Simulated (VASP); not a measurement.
A run of VASP 6.6.1 is set up as follows.

File INCAR:

```
ALGO = Normal ; DIPOL = 0.5 0.5 0.500
EDIFF = 1E-6 ; ENCUT = 400
GGA = PE ; GGA_COMPAT = False
IDIPOL = 3 ; ISIF = 2
ISMEAR = 0 ; IVDW = 12
LASPH = True ; LCHARG = False
LDIPOL = True ; LREAL = False
LWAVE = False ; NBANDS = 20
NELM = 120 ; NELMDL = -8
PREC = Accurate ; SIGMA = 0.1
```

The input KPOINTS:

```
k-points
0
Gamma
  6 6 1
```

Contents of POSCAR:

```
WSe2
1.0
    3.6365067200      0.0000000000      0.0000000000
   -1.8182533600      3.1493072006      0.0000000000
    0.0000000000      0.0000000000     32.0000000000
W Se
1 2
Direct
    0.0000000000      0.0000000000      0.5000000000
    0.3333333333      0.6666666667      0.5533442462
    0.3333333333      0.6666666667      0.4466557538
```

Potentials or basis: VASP PAW PBE potentials, release 64 (W_sv, Se).

Launch:

```bash
$ cat potpaw_PBE.64/W_sv/POTCAR potpaw_PBE.64/Se/POTCAR > POTCAR
$ mpirun -np 1 vasp_std > vasp.out
```

Q: What does it give for the largest force?

A: 1.800 eV/Å.

Q: Estimate the band gap on the k mesh.

A: 0.78 eV (least direct gap 0.91 eV).

Q: What does it give for the dispersion energy per atom?

A: -0.271 eV.

Forces on the atoms (eV/Å):
```
W    0.000  0.000  0.000
Se   0.000  0.000 -1.800
Se   0.000  0.000  1.800
```

Caveat: spin-orbit coupling is left out, which moves the levels of the heavy elements.

The PBE+D3(BJ) single point behind this (3 atoms in its input) needed 1.8 min of wall time on one MPI rank of Intel Xeon 8481C. The host was shared, so the time is rough.
